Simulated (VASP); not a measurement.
Runs of VASP 6.6.1 on ScSi2. The structure is that of space group P6/mmm (No. 191), or close to it. The cells are those of the table. 

| task | cell | k mesh | gap on the mesh (eV) | pressure (GPa) | relaxed volume (Å³/atom) |
| --- | --- | --- | --- | --- | --- |
| relaxation of cell and atoms | relaxed from a = 4.036, b = 4.036, c = 3.603 Å, angles 90.0, 90.0, 120.0°, 3 atoms | 12 × 12 × 14 | none | 0.0 | (a) |
| single point | a = 4.036, b = 4.036, c = 3.603 Å, angles 90.0, 90.0, 120.0°, 3 atoms | 6 × 6 × 6 | none | -0.2 | - |
| relaxation of cell and atoms | relaxed from a = 4.018, b = 4.018, c = 3.631 Å, angles 90.0, 90.0, 120.0°, 3 atoms | 6 × 6 × 6 | none | -0.1 | 16.96 |
| single point | a = 4.018, b = 4.018, c = 3.631 Å, angles 90.0, 90.0, 120.0°, 3 atoms | 6 × 6 × 4 | none | 0.1 | - |
| single point | a = 3.660, b = 3.660, c = 3.870 Å, angles 90.0, 90.0, 120.0°, 3 atoms | 6 × 6 × 6 | none | 25.2 | - |
| single point | a = 4.039, b = 4.039, c = 3.603 Å, angles 90.0, 90.0, 120.0°, 3 atoms | 12 × 12 × 14 | none | 0.0 | - |
| relaxation of cell and atoms | relaxed from a = 3.660, b = 3.660, c = 3.870 Å, angles 90.0, 90.0, 120.0°, 3 atoms | 6 × 6 × 4 | none | 0.1 | (b) |

Alike in all rows: level PBE; potentials or basis VASP PAW PBE potentials, release 64 (Sc_sv, Si); no spin polarisation; cutoff (eV) 500; smearing gaussian 0.1 eV.

Fill in the values left out.

(a) 16.97; (b) 16.93.

Caveats: some runs use coarse meshes; an odd number of electrons without spin polarisation forces a metal; a magnetic or distorted state may lie lower; the stress differs along the axes, from 1 to 37 GPa (at least some runs).

A gap of «none» marks levels without a gap at the run's occupations.

Wall times with 3 atoms in the input: PBE single point (4 runs), 24 s to 3.2 min each; PBE cell relaxation (3 runs), 81 s to 5.3 min each. They ran on one MPI rank of Intel Xeon 8259CL. Launch command: `mpirun -np 1 vasp_std > vasp.out`. Each time covers all that its run computed. The hosts were shared with other jobs, which can slow a run.
